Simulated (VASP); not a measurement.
# CaO (Fm-3m) in VASP: further runs

Runs on CaO. Level: PBE+D3(BJ). Tasks: single point.

All numbers are computed with VASP 6.6.1; they aren't measurements. Logs are shortened: lines on timing, memory, paths and dates and some standing lists are left out, and cuts for length are marked.

**1. The cell of the first run**

It takes space group Fm-3m (No. 225, cubic). The conventional cell has a = 4.813 Å, b = 4.813 Å, c = 4.813 Å, α = 90.00°, β = 90.00°, γ = 90.00°. Within 3.2 Å of Ca (site symmetry m-3m) lie 6 O at 2.41 Å. Within 3.2 Å of O (site symmetry m-3m) lie 6 Ca at 2.41 Å.

**2. Single point, PBE+D3(BJ)**

Contents of INCAR:

```
SYSTEM = CaO
PREC = Accurate
ENCUT = 600
EDIFF = 1E-6
ISMEAR = 0
SIGMA = 0.1
LREAL = .False.
LASPH = .True.
NELM = 120
ALGO = Normal
ISIF = 2
LWAVE = .False.
LCHARG = .False.
GGA = PE
IVDW = 12
NBANDS = 15
GGA_COMPAT = .False.
```

Contents of KPOINTS:

```
Automatic mesh
0
Gamma
  6 6 6
  0 0 0
```

Contents of POSCAR:

```
CaO
1.0
    0.0000000000      2.4065000000      2.4065000000
    2.4065000000      0.0000000000      2.4065000000
    2.4065000000      2.4065000000      0.0000000000
Ca O
1 1
Direct
    0.0000000000      0.0000000000      0.0000000000
    0.5000000000      0.5000000000      0.5000000000
```

Potentials or basis: VASP PAW PBE potentials, release 64 (Ca_sv, O).

Command:

```
$ cat potpaw_PBE.64/Ca_sv/POTCAR potpaw_PBE.64/O/POTCAR > POTCAR
$ mpirun -np 1 vasp_std > vasp.out
```

OUTCAR:

```text
SYSTEM = CaO
   PREC = Accurate
   ENCUT = 600
   EDIFF = 1E-6
   ISMEAR = 0
   LREAL = .False.
   LASPH = .True.
   NELM = 120
   ISIF = 2
   GGA = PE
   IVDW = 12
 IVDW          = 12

 ion  position               nearest neighbor table
   1  0.000  0.000  0.000-   2 2.41   2 2.41   2 2.41   2 2.41   2 2.41   2 2.41
   2  0.500  0.500  0.500-   1 2.41   1 2.41   1 2.41   1 2.41   1 2.41   1 2.41

  LATTYP: Found a face centered cubic cell.
 ALAT       =     4.8130000000

  Lattice vectors:

 A1 = (   0.0000000000,   2.4065000000,   2.4065000000)
 A2 = (   2.4065000000,   0.0000000000,   2.4065000000)
 A3 = (   2.4065000000,   2.4065000000,   0.0000000000)

Analysis of symmetry for initial positions (statically):
=====================================================================
 Subroutine PRICEL returns:
 Original cell was already a primitive cell.

 Routine SETGRP: Setting up the symmetry group for a
 face centered cubic supercell.

 Subroutine GETGRP returns: Found 48 space group operations
 (whereof 48 operations were pure point group operations)
 out of a pool of 48 trial point group operations.

The static configuration has the point symmetry O_h .

Analysis of symmetry for dynamics (positions and initial velocities):
=====================================================================
 Subroutine PRICEL returns:
 Original cell was already a primitive cell.

 Routine SETGRP: Setting up the symmetry group for a
 face centered cubic supercell.

 Subroutine GETGRP returns: Found 48 space group operations
 (whereof 48 operations were pure point group operations)
 out of a pool of 48 trial point group operations.

The dynamic configuration has the point symmetry O_h .

 Subroutine INISYM returns: Found 48 space group operations
 (whereof 48 operations are pure point group operations),
 and found     1 'primitive' translations

----------------------------------------------------------------------------------------

                                     Primitive cell

  volume of cell :      27.8732

  direct lattice vectors                    reciprocal lattice vectors
     0.000000000  2.406500000  2.406500000    -0.207770621  0.207770621  0.207770621
     2.406500000  0.000000000  2.406500000     0.207770621 -0.207770621  0.207770621
     2.406500000  2.406500000  0.000000000     0.207770621  0.207770621 -0.207770621

  length of vectors
     3.403304938  3.403304938  3.403304938     0.359869272  0.359869272  0.359869272

  position of ions in fractional coordinates (direct lattice)
     0.000000000  0.000000000  0.000000000
     0.500000000  0.500000000  0.500000000

  ion indices of the primitive-cell ions
   primitive index   ion index
                 1           1
                 2           2

----------------------------------------------------------------------------------------

 KPOINTS: Automatic mesh

Automatic generation of k-mesh.
 Grid dimensions read from file:
 generate k-points for:    6    6    6

 Generating k-lattice:

  Cartesian coordinates                     Fractional coordinates (reciprocal lattice)
    -0.034628437  0.034628437  0.034628437     0.166666667  0.000000000  0.000000000
     0.034628437 -0.034628437  0.034628437     0.000000000  0.166666667  0.000000000
     0.034628437  0.034628437 -0.034628437     0.000000000  0.000000000  0.166666667

  Length of vectors
     0.059978212  0.059978212  0.059978212

  Shift w.r.t. Gamma in fractional coordinates (k-lattice)
     0.000000000  0.000000000  0.000000000

 Subroutine IBZKPT returns following result:
 ===========================================

 Found     16 irreducible k-points:

 Following reciprocal coordinates:
            Coordinates               Weight
  0.000000  0.000000  0.000000      1.000000
  0.166667  0.000000  0.000000      8.000000
  0.333333  0.000000  0.000000      8.000000
  0.500000  0.000000  0.000000      4.000000
  0.166667  0.166667  0.000000      6.000000
  0.333333  0.166667  0.000000     24.000000
[... 8 lines left out ...]
 -0.333333  0.333333  0.166667     24.000000
 -0.333333  0.500000  0.166667     12.000000
   k-points           NKPTS =     16   k-points in BZ     NKDIM =     16   number of bands    NBANDS=     15
   number of dos      NEDOS =    301   number of ions     NIONS =      2
   total plane-waves  NPLWV =  21952
   dimension x,y,z NGX =    28 NGY =   28 NGZ =   28
   dimension x,y,z NGXF=    56 NGYF=   56 NGZF=   56
   ions per type =               1   1
   NGX,Y,Z   is equivalent  to a cutoff of  13.68, 13.68, 13.68 a.u.
   NGXF,Y,Z  is equivalent  to a cutoff of  27.36, 27.36, 27.36 a.u.
 SYSTEM =  CaO
   PREC   = accura    normal or accurate (medium, high low for compatibility)
   ISTART =      0    job   : 0-new  1-cont  2-samecut
   ICHARG =      2    charge: 1-file 2-atom 10-const
   ISPIN  =      1    spin polarized calculation?
   LNONCOLLINEAR =      F non collinear calculations
   LSORBIT =      F    spin-orbit coupling
   LASPH  =      T    aspherical Exc in radial PAW
   ENCUT  =  600.0 eV  44.10 Ry    6.64 a.u.   6.80  6.80  6.80*2*pi/ulx,y,z
   NELM   =    120;   NELMIN=  2; NELMDL= -5     # of ELM steps
   EDIFF  = 0.1E-05   stopping-criterion for ELM
   LREAL  =      F    real-space projection
   EDIFFG = 0.1E-04   stopping-criterion for IOM
   NSW    =      0    number of steps for IOM
   IBRION =     -1    ionic relax: 0-MD 1-quasi-New 2-CG
   NFREE  =      0    steps in history (QN), initial steepest desc. (CG)
   ISIF   =      2    stress and relaxation
   ISYM   =      2    0-nonsym 1-usesym 2-fastsym
   POTIM  = 0.5000    time-step for ionic-motion
   TEBEG  =    0.0;   TEEND  =   0.0 temperature during run
   PSTRESS=    0.0 pullay stress
   NELECT =      16.0000    total number of electrons
   NUPDOWN=      -1.0000    fix difference up-down
   EMIN   =  10.00;   EMAX   =-10.00  energy-range for DOS
   EFERMI =   0.00;   METHOD = LEGACY
   ISMEAR =     0;   SIGMA  =   0.10  broadening in eV -4-tet -1-fermi 0-gaus
   EFERMI_NEDOS =   21; number of points for ismear=-14 and -15
   IALGO  =     38    algorithm
   IMIX   =      4    mixing-type and parameters
     AMIX     =   0.40;   BMIX     =  1.00
     AMIX_MAG =   1.60;   BMIX_MAG =  1.00
  volume/ion in A,a.u.               =      13.94        94.05
  Fermi-wavevector in a.u.,A,eV,Ry     =   1.360564  2.571093 25.186211  1.851134
  Thomas-Fermi vector in A             =   2.487215
   LORBIT       =      0    0 simple, 1 ext, 2 COOP (PROOUT), +10 PAW based schemes
   GGA     = PE    functional components
   LHFCALC =     F    Hartree Fock is set to
   AEXX    =    0.0000 exact exchange contribution
   IVDW    =    12    specifies the selected vdW correction
   LEPSILON=     F    determine dielectric tensor
   LRPA    =     F    only Hartree local field effects (RPA)
 non-spin polarized calculation
 Gauss-broadening in eV      SIGMA  =   0.10
  energy-cutoff  :      600.00
  volume of cell :       27.87
 maximum number of plane-waves:       941
   NGX = 13   NGY = 13   NGZ = 13

 number of electron      15.9999998 magnetization

 Free energy of the ion-electron system (eV)
  ---------------------------------------------------
  ext. energy  EPLUGINS =         0.00000000
  ---------------------------------------------------
  free energy    TOTEN  =       -12.80490910 eV

  energy without entropy =      -12.80490910  energy(sigma->0) =      -12.80490910

 E-fermi :   2.7776     XC(G=0): -10.4551

 val. band max:        2.3259094297   @ k =   0.0000   0.0000   0.0000
 cond. band min:       5.9630309526   @ k =   0.5000   0.5000   0.0000
 fundamental gap:      3.6371215229
 Fermi energy:         2.7776086954

 k-point     1 :       0.0000    0.0000    0.0000
  band No.  band energies     occupation
      1     -35.3279      2.00000
      2     -16.0951      2.00000
      3     -16.0951      2.00000
      4     -16.0951      2.00000
      5     -13.1987      2.00000
      6       2.3259      2.00000
      7       2.3259      2.00000
      8       2.3259      2.00000
      9       7.0061      0.00000
     10       8.5413      0.00000
     11       8.5413      0.00000
     12       8.5413      0.00000
     13      10.0379      0.00000
     14      10.0379      0.00000
     15      17.3736      0.00000

 k-point     2 :       0.1667    0.0000    0.0000
  band No.  band energies     occupation
      1     -35.3029      2.00000
      2     -16.4336      2.00000
      3     -16.1085      2.00000
      4     -16.1085      2.00000
      5     -12.8413      2.00000
      6       1.4698      2.00000
      7       1.9783      2.00000
      8       1.9783      2.00000
      9       8.1116      0.00000
     10       8.5197      0.00000
     11       8.9971      0.00000
     12       8.9971      0.00000
     13      10.6587      0.00000
     14      10.6587      0.00000
     15      18.2146      0.00000

 k-point     3 :       0.3333    0.0000    0.0000
  band No.  band energies     occupation
      1     -35.2523      2.00000
      2     -16.9664      2.00000
      3     -16.1351      2.00000
      4     -16.1351      2.00000
      5     -12.2670      2.00000
      6       0.2173      2.00000
      7       1.3889      2.00000
      8       1.3889      2.00000
      9       8.8480      0.00000
     10      10.0326      0.00000
     11      10.0427      0.00000
     12      10.0427      0.00000
     13      11.9394      0.00000
     14      11.9394      0.00000
     15      17.4841      0.00000
[... 199 lines left out ...]
 k-point    15 :      -0.3333    0.3333    0.1667
  band No.  band energies     occupation
      1     -35.2036      2.00000
      2     -16.8195      2.00000
      3     -16.4191      2.00000
      4     -16.2857      2.00000
      5     -12.4351      2.00000
      6       0.6101      2.00000
      7       1.2354      2.00000
      8       1.3215      2.00000
      9       8.8465      0.00000
     10       8.8516      0.00000
     11      10.9683      0.00000
     12      11.3966      0.00000
     13      12.3848      0.00000
     14      15.1728      0.00000
     15      15.9871      0.00000

 k-point    16 :      -0.3333    0.5000    0.1667
  band No.  band energies     occupation
      1     -35.1961      2.00000
      2     -16.5977      2.00000
      3     -16.4690      2.00000
      4     -16.4134      2.00000
      5     -12.6717      2.00000
      6       1.1140      2.00000
      7       1.2570      2.00000
      8       1.5174      2.00000
      9       7.3427      0.00000
     10       9.9758      0.00000
     11      10.6339      0.00000
     12      11.8360      0.00000
     13      11.9947      0.00000
     14      15.2047      0.00000
     15      15.9231      0.00000

------------------------ aborting loop because EDIFF is reached ----------------------------------------

 Edisp (eV)   -0.54207

 E8    (eV) :    -0.2432

  FORCE on cell =-STRESS in cart. coord.  units (eV):
  Direction    XX          YY          ZZ          XY          YZ          ZX
  --------------------------------------------------------------------------------------
  -------------------------------------------------------------------------------------
  Total      -0.27046    -0.27046    -0.27046    -0.00000     0.00000     0.00000
  in kB     -15.54611   -15.54611   -15.54611    -0.00000     0.00000     0.00000
  external pressure =      -15.55 kB  Pullay stress =        0.00 kB

 VOLUME and BASIS-vectors are now :
 -----------------------------------------------------------------------------
  energy-cutoff  :      600.00
  volume of cell :       27.87
      direct lattice vectors                 reciprocal lattice vectors
     0.000000000  2.406500000  2.406500000    -0.207770621  0.207770621  0.207770621
     2.406500000  0.000000000  2.406500000     0.207770621 -0.207770621  0.207770621
     2.406500000  2.406500000  0.000000000     0.207770621  0.207770621 -0.207770621

 POSITION                                       TOTAL-FORCE (eV/Angst)
 -----------------------------------------------------------------------------------
      0.00000      0.00000      0.00000         0.000000      0.000000      0.000000
      2.40650      2.40650      2.40650        -0.000000     -0.000000     -0.000000
 -----------------------------------------------------------------------------------
    total drift:                                0.000000      0.000000      0.000000

  FREE ENERGIE OF THE ION-ELECTRON SYSTEM (eV)
  ---------------------------------------------------
  free  energy   TOTEN  =       -13.3469777078 eV

  energy  without entropy=      -13.3469777078  energy(sigma->0) =      -13.34697771
```

Run time: 11 s. Hardware: 1 thread of Intel Xeon 8259CL, shared host; peak memory 0.17 GiB.

What came out:

* Free energy: -13.3470 eV
* Pressure: -1.6 GPa
* Band gap on the k mesh: 3.64 eV (least direct gap 4.01 eV)
* Dispersion energy per atom: -0.271 eV

**3. Single point, PBE+D3(BJ)**

This run uses another cell than the first one, of 11.19 Å³/atom.

Contents of INCAR:

```
SYSTEM = CaO
  ALGO = Normal
  EDIFF = 1E-6
  ENCUT = 600
  GGA = PE
  GGA_COMPAT = .FALSE.
  ISIF = 2
  ISMEAR = 0
  IVDW = 12
  LASPH = .TRUE.
  LCHARG = .FALSE.
  LREAL = .FALSE.
  LWAVE = .FALSE.
  NBANDS = 15
  NELM = 120
  PREC = Accurate
  SIGMA = 0.02
```

Contents of KPOINTS:

```
k-points
0
G
  8 8 8
  0 0 0
```

Contents of POSCAR:

```
CaO
1.0
    0.0000000000      2.2368531225      2.2368531225
    2.2368531225      0.0000000000      2.2368531225
    2.2368531225      2.2368531225      0.0000000000
Ca O
1 1
Direct
    0.0000000000      0.0000000000      0.0000000000
    0.5000000000      0.5000000000      0.5000000000
```

Potentials or basis: VASP PAW PBE potentials, release 64 (Ca_sv, O).

Command:

```
$ cat potpaw_PBE.64/Ca_sv/POTCAR potpaw_PBE.64/O/POTCAR > POTCAR
$ mpirun -np 1 vasp_std > vasp.out
```

OUTCAR:

```text
SYSTEM = CaO
   EDIFF = 1E-6
   ENCUT = 600
   GGA = PE
   ISIF = 2
   ISMEAR = 0
   IVDW = 12
   LASPH = .TRUE.
   LREAL = .FALSE.
   NELM = 120
   PREC = Accurate
 IVDW          = 12

 ion  position               nearest neighbor table
   1  0.000  0.000  0.000-   2 2.24   2 2.24   2 2.24   2 2.24   2 2.24   2 2.24
   2  0.500  0.500  0.500-   1 2.24   1 2.24   1 2.24   1 2.24   1 2.24   1 2.24

  LATTYP: Found a face centered cubic cell.
 ALAT       =     4.4737062450

  Lattice vectors:

 A1 = (   0.0000000000,   2.2368531225,   2.2368531225)
 A2 = (   2.2368531225,   0.0000000000,   2.2368531225)
 A3 = (   2.2368531225,   2.2368531225,   0.0000000000)

[... 617 lines left out ...]

 Edisp (eV)   -0.68071

 E8    (eV) :    -0.3062

  FORCE on cell =-STRESS in cart. coord.  units (eV):
  Direction    XX          YY          ZZ          XY          YZ          ZX
  --------------------------------------------------------------------------------------
  -------------------------------------------------------------------------------------
  Total       5.07976     5.07976     5.07976     0.00000     0.00000     0.00000
  in kB     363.58987   363.58987   363.58987     0.00000     0.00000     0.00000
  external pressure =      363.59 kB  Pullay stress =        0.00 kB

 VOLUME and BASIS-vectors are now :
 -----------------------------------------------------------------------------
  energy-cutoff  :      600.00
  volume of cell :       22.38
      direct lattice vectors                 reciprocal lattice vectors
     0.000000000  2.236853122  2.236853122    -0.223528311  0.223528311  0.223528311
     2.236853122  0.000000000  2.236853122     0.223528311 -0.223528311  0.223528311
     2.236853122  2.236853122  0.000000000     0.223528311  0.223528311 -0.223528311

 POSITION                                       TOTAL-FORCE (eV/Angst)
 -----------------------------------------------------------------------------------
      0.00000      0.00000      0.00000         0.000000      0.000000     -0.000000
      2.23685      2.23685      2.23685        -0.000000     -0.000000      0.000000
 -----------------------------------------------------------------------------------
    total drift:                                0.000000      0.000000      0.000000

  FREE ENERGIE OF THE ION-ELECTRON SYSTEM (eV)
  ---------------------------------------------------
  free  energy   TOTEN  =       -12.8574022237 eV

  energy  without entropy=      -12.8574022237  energy(sigma->0) =      -12.85740222
```

OSZICAR:

```text
N       E                     dE             d eps       ncg     rms          rms(c)
DAV:   1     0.137033596811E+03    0.13703E+03   -0.95179E+03   870   0.128E+03
DAV:   2    -0.857811886524E+01   -0.14561E+03   -0.13478E+03  1073   0.318E+02
DAV:   3    -0.138521259525E+02   -0.52740E+01   -0.52346E+01   975   0.631E+01
DAV:   4    -0.139996346621E+02   -0.14751E+00   -0.14732E+00  1231   0.948E+00
DAV:   5    -0.140016226761E+02   -0.19880E-02   -0.19880E-02  1004   0.105E+00    0.880E+00
DAV:   6    -0.122273019354E+02    0.17743E+01   -0.45916E+00   997   0.230E+01    0.310E+00
DAV:   7    -0.121825124027E+02    0.44790E-01   -0.35154E-01  1074   0.673E+00    0.173E+00
DAV:   8    -0.121780990720E+02    0.44133E-02   -0.66000E-02  1182   0.276E+00    0.397E-01
DAV:   9    -0.121762276543E+02    0.18714E-02   -0.47848E-03   962   0.754E-01    0.106E-01
DAV:  10    -0.121767267107E+02   -0.49906E-03   -0.66472E-04   989   0.263E-01    0.390E-02
DAV:  11    -0.121766973127E+02    0.29398E-04   -0.80211E-05  1062   0.105E-01    0.125E-02
DAV:  12    -0.121766952175E+02    0.20953E-05   -0.10588E-05  1018   0.422E-02    0.131E-03
DAV:  13    -0.121766951408E+02    0.76626E-07   -0.80430E-07   683   0.883E-03
   1 F= -.12857402E+02 E0= -.12857402E+02  d E =-.554777E-57
```

stdout:

```text
POSCAR found type information on POSCAR CaO
 POSCAR found :  2 types and       2 ions
 scaLAPACK will be used
 LDA part: xc-table for (Slater+PW92), standard interpolation
 POSCAR, INCAR and KPOINTS ok, starting setup
 FFT: planning ... GRIDC
 FFT: planning ... GRID_SOFT
 FFT: planning ... GRID
 WAVECAR not read
 entering main loop
```

It took 17 s on 1 thread of Intel Xeon 8259CL, shared host; peak memory 0.17 GiB.

What came out:

```
Free energy                : -12.8574 eV
Pressure                   : 36.4 GPa
Band gap on the k mesh     : 3.44 eV (least direct gap 3.72 eV)
Dispersion energy per atom : -0.340 eV
```

Levels at points of the mesh, in eV from the valence-band top:
```tsv
k point	band 5	band 6	band 7	band 8	band 9	band 10	band 11	band 12
(0.00, 0.00, 0.00)	-15.95	0.00	0.00	0.00	6.68	6.68	6.68	6.70
(0.50, 0.00, 0.00)	-13.60	-3.19	-1.72	-1.72	8.08	9.54	9.54	10.28
(0.50, 0.50, 0.00)	-15.80	-1.06	-0.28	-0.28	3.44	9.77	10.12	11.03
```

Caveat: the cell stands under pressure. PBE gaps usually lie below the measured ones, often by a third to a half.
